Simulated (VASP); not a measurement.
Write the native input for VASP 6.6.1 that does the following.

* Task: single point
* Functional: RPBE
* Potentials or basis: VASP PAW PBE potentials, release 64 (Mn_pv)
* Cutoff: 500 eV
* k mesh: 15 × 15 × 15
* Occupations: fermi-dirac, width 0.05 eV
* Spin: collinear spin, ferromagnetic start
* Starting moments: [0.597] μB
* Dipole correction: no
* Further INCAR settings: ALGO = Normal; EDIFF = 1e-06; NBANDS = 16

The structure of Mn lies in POSCAR:

```
Mn
1.0
    2.3981336715      0.0000000000      0.0000000000
    0.0000000000      2.3981336715      0.0000000000
    0.0000000000      0.0000000000      2.3981336715
Mn
1
Direct
    0.0000000000      0.0000000000      0.0000000000
```

This isn't the form of Mn at room conditions, which is a 58-atom cubic cell.

The input as run:

INCAR

```
ALGO     = Normal         # electronic algorithm
EDIFF    = 1E-6           # SCF threshold, eV
ENCUT    = 500            # plane-wave cutoff, eV
GGA      = RP             # functional
GGA_COMPAT= False        
ISIF     = 2              # what is computed and relaxed
ISMEAR   = -1             # smearing method
ISPIN    = 2              # spin polarisation
LASPH    = True           # aspherical terms in the spheres
LCHARG   = False          # write CHGCAR
LMAXMIX  = 4              # l up to which the mixer works
LORBIT   = 11             # projections on sites
LREAL    = False          # projectors in reciprocal space
LWAVE    = False          # write WAVECAR
MAGMOM   = 0.597          # initial moments
NBANDS   = 16             # bands
NELM     = 200            # most SCF steps
PREC     = Accurate       # precision mode
SIGMA    = 0.05           # smearing width, eV
```

KPOINTS

```
k-points
0
Gamma
  15 15 15
```

Potentials or basis: VASP PAW PBE potentials, release 64 (Mn_pv).

Run with:

```bash
$ cat potpaw_PBE.64/Mn_pv/POTCAR > POTCAR
$ mpirun -np 1 vasp_std > vasp.out
```

It gave:

```yaml
Pressure: -11.4 GPa
Net_moment: 1.27 μB per cell
Site_moments: Mn +1.27 μB
Valence_electrons_inside_the_program's_atomic_spheres: Mn 11.77
```

Caveat: the cell stands under tension; the PAW data sets were made with another functional, which shifts forces and pressure a little.

Run time: 48 s on 1 thread of Intel Xeon 8481C, on a shared host, peak memory 0.15 GiB.
